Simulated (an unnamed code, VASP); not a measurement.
**Ga in VASP and in the unnamed code**

The input POSCAR:

```
Ga
1.0
    1.6131250000     -4.5223125000      0.0000000000
    1.6131250000      4.5223125000      0.0000000000
    0.0000000000      0.0000000000      3.1700000000
Ga
2
Direct
    0.8670000000      0.1330000000      0.2500000000
    0.1330000000      0.8670000000      0.7500000000
```

File INCAR.step1:

```
  ALGO = Normal
  EDIFF = 1E-4
  ENCUT = 520
  GGA = PE
  ISMEAR = 0
  LASPH = T
  LCHARG = F
  LREAL = F
  LWAVE = T
  NBANDS = 20
  NELM = 100
  PREC = Accurate
  SIGMA = 0.15
```

File INCAR.step2:

```
  ALGO = Normal
  EDIFF = 1E-6
  ENCUT = 520
  ISIF = 2
  ISMEAR = 0
  ISTART = 1
  LASPH = T
  LCHARG = F
  LMIXTAU = T
  LREAL = F
  LWAVE = F
  METAGGA = R2SCAN
  NBANDS = 20
  NELM = 100
  PREC = Accurate
  SIGMA = 0.15
```

Contents of KPOINTS:

```
k-points
0
Gamma
  18 18 16
```

Input for the unnamed code:

```yaml
crystal:
  lattice:
    - [1.613125, -4.5223125, 0.0]
    - [1.613125, 4.5223125, 0.0]
    - [0.0, 0.0, 3.17]
  atoms:
    - { symbol: Ga, position: [0.867, 0.133, 0.25] }
    - { symbol: Ga, position: [0.133, 0.867, 0.75] }
basis:
  ecutwfc: 500
kpoints:
  mp_grid: { grid: [18, 18, 16] }
hamiltonian:
  xc: r2scan
scf:
  occupations: { method: gaussian, width: 0.15 }
output:
  forces: true
  stress: true
  eigenvalues: true
```

Change from the starting cell: strain +0.1125 x Voigt [1, 1, 0, 0, 0, 0], atoms carried along.

Alike in both runs: task single point; functional r2SCAN; k mesh 18 × 18 × 16; occupations gaussian, width 0.15 eV; no spin polarisation.

|  | VASP | unnamed code |
| --- | --- | --- |
| version | VASP 6.6.1 | unnamed code |
| potentials or method | VASP PAW PBE potentials, release 64 (Ga_d) | scalar-relativistic, plane waves, PAW |
| plane-wave cutoff (eV) | 520 | 500 |
| valence electrons in the cell | 26 | 26 |

|  | VASP | unnamed code | unnamed code less VASP |
| --- | --- | --- | --- |
| gap on the k mesh at the Fermi level (eV) | none | none | - |
| pressure (GPa) | -7.4 | -7.4 | -0.02 |
| traceless stress, the component that is largest in VASP (GPa) | 0.84 | 0.83 | -0.006 |
| rms of the force components (eV/Å) | 0.100 | 0.096 | -0.0036 |

VASP's potentials were made for PBE, not for r2SCAN. Atom by atom the forces differ by 0.004 eV/Å (rms over components). A gap of «none» marks a metal or a gap that the smearing closes. The functional is the same, so the differences come from potentials, cutoffs and numerics.

How long it took:

|  | VASP | unnamed code |
| --- | --- | --- |
| wall time | not given | 87 s |
| run on | 1 core | 1 thread |
| processor | virtual AMD Turin | Arm Neoverse V1 |
| launch command | `mpirun -np 1 vasp_std > vasp.out` | `dft run input.yaml --threads 1 --pin off --max-ram 2560MiB --backend cpu --events-out ev --progress --plain --runs-dir out` |

Each run was timed once on a shared host, so it is rough. A time includes anything else that the run computed. The unnamed code was a development build.
